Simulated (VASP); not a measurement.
# Ni (P6_3/mmc) in VASP: notebook, part 2 of 2

VASP 6.6.1. Earlier steps stand in the parts before.

## 5. Single point, PBEsol (volume scaled by 0.96)

INCAR

```
ALGO     = Normal         # electronic algorithm
EDIFF    = 1E-6           # SCF threshold, eV
ENCUT    = 520            # plane-wave cutoff, eV
GGA      = PS             # functional
ISIF     = 2              # what is computed and relaxed
ISMEAR   = -1             # smearing method
LASPH    = T              # aspherical terms in the spheres
LCHARG   = F              # write CHGCAR
LREAL    = F              # projectors in reciprocal space
LWAVE    = F              # write WAVECAR
NBANDS   = 17             # bands
NELM     = 100            # most SCF steps
PREC     = Accurate       # precision mode
SIGMA    = 0.1            # smearing width, eV
```

KPOINTS

```
k-points
0
Gamma
  17 17 9
```

POSCAR

```
Ni
1.0
    2.4104435840      0.0000000000      0.0000000000
   -1.2052217920      2.0875053782      0.0000000000
    0.0000000000      0.0000000000      3.9632325658
Ni
2
Direct
    0.3333333333      0.6666666667      0.2500000000
    0.6666666667      0.3333333333      0.7500000000
```

Potentials or basis: VASP PAW PBE potentials, release 64 (Ni).

Started as:

```sh
> cat potpaw_PBE.64/Ni/POTCAR > POTCAR
> mpirun -np 1 vasp_std > vasp.out
```

OUTCAR:

```text
EDIFF = 1E-6
   ENCUT = 520
   GGA = PS
   ISIF = 2
   ISMEAR = -1
   LASPH = T
   LREAL = F
   NELM = 100
   PREC = Accurate

 ion  position               nearest neighbor table
   1  0.333  0.667  0.250-   2 2.42   2 2.42   2 2.42   2 2.42   2 2.42   2 2.42
   2  0.667  0.333  0.750-   1 2.42   1 2.42   1 2.42   1 2.42   1 2.42   1 2.42

  LATTYP: Found a hexagonal cell.
 ALAT       =     2.4104435840
 C/A-ratio  =     1.6441922110

  Lattice vectors:

[... 193 lines left out ...]
      5       8.2734      2.00000
      6       8.5890      2.00000
[... 457 lines left out ...]
      4       7.0809      2.00000
      5       8.1669      2.00000
      6       8.2514      2.00000
[... 9 lines left out ...]
     16      31.0454      0.00000
     17      31.8082      0.00000

 [... further k-points ...]
[... 5 lines left out ...]
  --------------------------------------------------------------------------------------
  -------------------------------------------------------------------------------------
  Total        1.2657284      1.2657284      1.2635467     -0.0000000      0.0000000      0.0000000
  in kB      101.6897053    101.6897053    101.5144190     -0.0000000      0.0000000      0.0000000
  external PRESSURE =     101.6312766 kB  Pullay stress =       0.0000000 kB

 VOLUME and BASIS-vectors are now :
 -----------------------------------------------------------------------------
  energy-cutoff  :      520.00
  volume of cell :       19.94
      direct lattice vectors                 reciprocal lattice vectors
     2.410443584  0.000000000  0.000000000     0.414861400  0.239520341  0.000000000
    -1.205221792  2.087505378  0.000000000     0.000000000  0.479040682  0.000000000
     0.000000000  0.000000000  3.963232566     0.000000000  0.000000000  0.252319283

 POSITION                                       TOTAL-FORCE (eV/Angst)
 -----------------------------------------------------------------------------------
     -0.00000      1.39167      0.99081         0.000000      0.000000      0.000000
      1.20522      0.69584      2.97242        -0.000000     -0.000000      0.000000
 -----------------------------------------------------------------------------------
    total drift:                                0.000000     -0.000000     -0.000000

  FREE ENERGIE OF THE ION-ELECTRON SYSTEM (eV)
  ---------------------------------------------------
  free  energy   TOTEN  =       -12.1969002977 eV

  energy  without entropy=      -12.0190746334  energy(sigma->0) =      -12.10798747
```

It took 28 s on 1 thread of Intel Xeon Platinum 8488C (Sapphire Rapids), shared host; peak memory 0.15 GiB.

What came out:

```
Free energy            : -12.1969 eV
Pressure               : 10.2 GPa
Band gap on the k mesh : zero (band 10 reaches 10.45 eV, above the bottom of band 11 at 9.90 eV)
```

Caveat: the PAW data sets were made with another functional, which shifts forces and pressure a little; the run has no spin polarisation. Spin polarisation is off, so any magnetic state and its effect on volume and gap are missing.

## 6. Single point, PBEsol

INCAR

```
SYSTEM = Ni
  ALGO = Normal
  EDIFF = 1E-6
  ENCUT = 520
  GGA = PS
  ISIF = 2
  ISMEAR = -1
  LASPH = .True.
  LCHARG = .False.
  LREAL = .False.
  LWAVE = .False.
  NBANDS = 17
  NELM = 100
  PREC = Accurate
  SIGMA = 0.1
```

KPOINTS

```
k-points
0
Gamma
  17 17 9
  0 0 0
```

POSCAR

```
Ni
1.0
    2.4434674628      0.0000000000      0.0000000000
   -1.2217337314      2.1161048961      0.0000000000
    0.0000000000      0.0000000000      4.0175301701
Ni
2
Direct
    0.3333333333      0.6666666667      0.2500000000
    0.6666666667      0.3333333333      0.7500000000
```

Potentials or basis: VASP PAW PBE potentials, release 64 (Ni).

Started as:

```sh
> cat potpaw_PBE.64/Ni/POTCAR > POTCAR
> mpirun -np 1 vasp_std > vasp.out
```

Wall time 28 s (1 thread of Intel Xeon Platinum 8488C (Sapphire Rapids), shared host); peak memory 0.16 GiB.

Results (log left out):

| Quantity | Value |
| --- | --- |
| Free energy | -12.2224 eV |
| Pressure | 0.0 GPa |
| Band gap on the k mesh | zero (band 10 reaches 9.81 eV, above the bottom of band 11 at 9.30 eV) |

Levels at points of the mesh, in eV from the Fermi level:
| k point | band 7 | band 8 | band 9 | band 10 | band 11 | band 12 | band 13 | band 14 |
| --- | --- | --- | --- | --- | --- | --- | --- | --- |
| (0.00, 0.00, 0.00) | -1.66 | -1.20 | -1.20 | -0.38 | -0.17 | -0.17 | 6.24 | 23.13 |

Caveat: the PAW data sets were made with another functional, which shifts forces and pressure a little; the run has no spin polarisation.

## 7. Summary

```tsv
cell	k mesh	gap on the mesh (eV)	pressure (GPa)
a = 2.443, b = 2.443, c = 4.018 Å, angles 90.0, 90.0, 120.0°, 2 atoms	14 × 14 × 8	none	0.0
a = 2.342, b = 2.342, c = 3.850 Å, angles 90.0, 90.0, 120.0°, 2 atoms	17 × 17 × 9	none	39.6
a = 2.376, b = 2.376, c = 3.907 Å, angles 90.0, 90.0, 120.0°, 2 atoms	17 × 17 × 9	none	23.0
a = 2.410, b = 2.410, c = 3.963 Å, angles 90.0, 90.0, 120.0°, 2 atoms	17 × 17 × 9	none	10.2
a = 2.443, b = 2.443, c = 4.018 Å, angles 90.0, 90.0, 120.0°, 2 atoms	17 × 17 × 9	none	0.0
```

Alike in all rows: task single point; level PBEsol; potentials or basis VASP PAW PBE potentials, release 64 (Ni); no spin polarisation; cutoff (eV) 520; smearing fermi-dirac 0.1 eV.

Caveats: the PAW data sets were made with another functional, which shifts forces and pressure a little; the run has no spin polarisation.

Total energies depend on the potentials used, so only differences within one code and one set of settings carry meaning.
